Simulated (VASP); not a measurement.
A run of VASP 6.6.1:

POSCAR

```
Ca2C
1.0
    0.0000000000      3.1285803966      3.1911520045
    3.1285803966      0.0000000000      3.1911520045
    3.1285803966      3.1285803966      0.0000000000
C Ca
1 2
Direct
    0.0000000000      0.0000000000      0.0000000000
    0.2500000000      0.2500000000      0.2500000000
    0.7500000000      0.7500000000      0.7500000000
```

File INCAR.step1:

```
SYSTEM = Ca2C
PREC = Accurate ; ENCUT = 520
ISMEAR = -1 ; SIGMA = 0.02
LREAL = .False. ; LASPH = .True.
NELM = 60 ; NBANDS = 19
GGA = PE ; ALGO = Normal
EDIFF = 1E-4 ; LWAVE = .True.
LCHARG = .False.
```

The input INCAR.step2:

```
SYSTEM = Ca2C
PREC = Accurate ; ENCUT = 520
EDIFF = 1E-7 ; ISMEAR = -1
SIGMA = 0.02 ; LREAL = .False.
LASPH = .True. ; NELM = 60
ALGO = Normal ; ISIF = 2
LWAVE = .False. ; LCHARG = .False.
METAGGA = R2SCAN ; LMIXTAU = .True.
NBANDS = 19 ; ISTART = 1
```

KPOINTS

```
Automatic mesh
0
Gamma
  8 8 8
  0 0 0
```

Potentials or basis: VASP PAW PBE potentials, release 64 (C, Ca_sv).

The run is started by

```bash
$ cat potpaw_PBE.64/C/POTCAR potpaw_PBE.64/Ca_sv/POTCAR > POTCAR
$ cp INCAR.step1 INCAR
$ mpirun -np 1 vasp_std > vasp.out
$ cp INCAR.step2 INCAR
$ mpirun -np 1 vasp_std > vasp.out
```

Hardware: 1 thread of AMD EPYC 7R43 64-Core Processor (Zen 3) (shared host).

Task: How long does it take, and how much memory?

Result: It took 11 min on 1 thread of AMD EPYC 7R43 64-Core Processor (Zen 3) (shared host), peak memory 0.22 GiB. Counts: k points 59.
